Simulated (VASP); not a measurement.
Mo7PS16 (a cell with a defect), 24 atoms in the cell. The cell holds a defect, 24 atoms: a = 6.338 Å, b = 6.338 Å, c = 12.324 Å, α = 90.00°, β = 90.00°, γ = 120.00°. 

| Property | Result |
| --- | --- |
| Program | VASP 6.6.1 |
| Task | electric field gradients |
| Functional | PBE |
| Potentials or basis | VASP PAW PBE potentials, release 64 (P, Mo_sv, S) |
| Cutoff | 520 eV |
| k mesh | 4 × 4 × 2 |
| Occupations | fermi-dirac, width 0.01 eV |
| Spin | no spin polarisation |
| Dipole correction | no |
| Charge | 1 |
| Further INCAR settings | LREAL = Auto; ALGO = Normal; EDIFF = 1e-08; NBANDS = 118; NELECT = 198.0 |

Potentials or basis: VASP PAW PBE potentials, release 64 (P, Mo_sv, S).

The run is started by

```sh
$ cat potpaw_PBE.64/P/POTCAR potpaw_PBE.64/Mo_sv/POTCAR potpaw_PBE.64/S/POTCAR > POTCAR
$ mpirun -np 1 vasp_std > vasp.out
```

Hardware: 1 thread of Intel(R) Xeon(R) Processor (Emerald Rapids), with other jobs on the host.

Task: Estimate the wall time of this run.

Result: Run time: 14 min on 1 thread of Intel(R) Xeon(R) Processor (Emerald Rapids), on a shared host, peak memory 0.64 GiB. Counts: scf iterations 24, k points 8.
